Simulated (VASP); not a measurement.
SrGa15O24 (a cell with a defect), 40 atoms in the cell. The cell holds a defect, 40 atoms: a = 5.399 Å, b = 10.798 Å, c = 10.798 Å, α = 55.86°, β = 55.86°, γ = 55.86°. 

| Quantity | Value |
| --- | --- |
| Program | VASP 6.6.1 |
| Task | single point |
| Functional | PBE |
| Potentials or basis | VASP PAW PBE potentials, release 64 (Sr_sv, Ga_d, O) |
| Cutoff | 520 eV |
| k mesh | 2 × 2 × 2, shifted |
| Occupations | fermi-dirac, width 0.01 eV |
| Spin | no spin polarisation |
| Dipole correction | no |
| Charge | -1 |
| Further INCAR settings | LREAL = Auto; ALGO = Normal; EDIFF = 1e-06; NBANDS = 200; NELECT = 350.0 |

Potentials or basis: VASP PAW PBE potentials, release 64 (Sr_sv, Ga_d, O).

The run is started by

```bash
$ cat potpaw_PBE.64/Sr_sv/POTCAR potpaw_PBE.64/Ga_d/POTCAR potpaw_PBE.64/O/POTCAR > POTCAR
$ mpirun -np 1 vasp_std > vasp.out
```

Hardware: 1 thread of Intel Xeon 8259CL, on a shared host.

**Question.** Estimate the wall time of this run.

**Answer.** Run time: 39 min on 1 thread of Intel Xeon 8259CL, with other jobs on the host, peak memory 0.69 GiB. Counts: scf iterations 19, k points 4.
